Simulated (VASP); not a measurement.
Set up this calculation in VASP 6.6.1, as the native input.

- Task: single point
- Functional: PBE
- Potentials or basis: VASP PAW PBE potentials, release 64 (Hf_pv, Cl)
- Cutoff: 500 eV
- k mesh: 4 × 4 × 4
- Occupations: gaussian, width 0.2 eV
- Spin: no spin polarisation
- Dipole correction: no
- Further INCAR settings: ALGO = Normal; EDIFF = 1e-06; NBANDS = 36

The structure of Hf2Cl5 lies in POSCAR:

```
Hf2Cl5
1.0
    2.2182797756      1.2807244256      8.7308563123
   -2.2182797756      1.2807244256      8.7308563123
    0.0000000000     -2.5614488512      8.7308563123
Hf Cl
2 5
Direct
    0.0592175470      0.0592175470      0.0592175470
    0.9407824530      0.9407824530      0.9407824530
    0.5000000000      0.5000000000      0.5000000000
    0.2388096884      0.2388096884      0.2388096884
    0.7611903116      0.7611903116      0.7611903116
    0.3677382412      0.3677382412      0.3677382412
    0.6322617588      0.6322617588      0.6322617588
```

The cell was generated, and may not be a known phase.

The input as run:

INCAR

```
SYSTEM = Hf2Cl5
PREC     = Accurate       ! precision mode
ENCUT    = 500            ! plane-wave cutoff, eV
EDIFF    = 1E-6           ! SCF threshold, eV
ISMEAR   = 0              ! smearing method
SIGMA    = 0.2            ! smearing width, eV
LREAL    = .FALSE.        ! projectors in reciprocal space
LASPH    = .TRUE.         ! aspherical terms in the spheres
NELM     = 120            ! most SCF steps
ALGO     = Normal         ! electronic algorithm
ISIF     = 2              ! what is computed and relaxed
LWAVE    = .FALSE.        ! write WAVECAR
LCHARG   = .FALSE.        ! write CHGCAR
GGA      = PE             ! functional
NBANDS   = 36             ! bands
GGA_COMPAT= .FALSE.
```

KPOINTS

```
regular mesh
0
G
  4 4 4
  0 0 0
```

Potentials or basis: VASP PAW PBE potentials, release 64 (Hf_pv, Cl).

Run with:

```bash
$ cat potpaw_PBE.64/Hf_pv/POTCAR potpaw_PBE.64/Cl/POTCAR > POTCAR
$ mpirun -np 1 vasp_std > vasp.out
```

Results of the run:

```
Pressure               : -0.2 GPa
Largest force          : 0.069 eV/Å
Band gap on the k mesh : zero (an odd number of electrons rules out a gap without spin polarisation)
```

Caveat: the k points lie up to 0.41 Å⁻¹ apart, too coarse for converged energies and pressures of a metal; spin-orbit coupling is left out, which moves the levels of the heavy elements; an odd number of electrons without spin polarisation forces a metal; a magnetic or distorted state may lie lower.

Wall time 5 min on 1 thread of Intel Xeon 8481C, with other jobs on the host, peak memory 0.65 GiB.
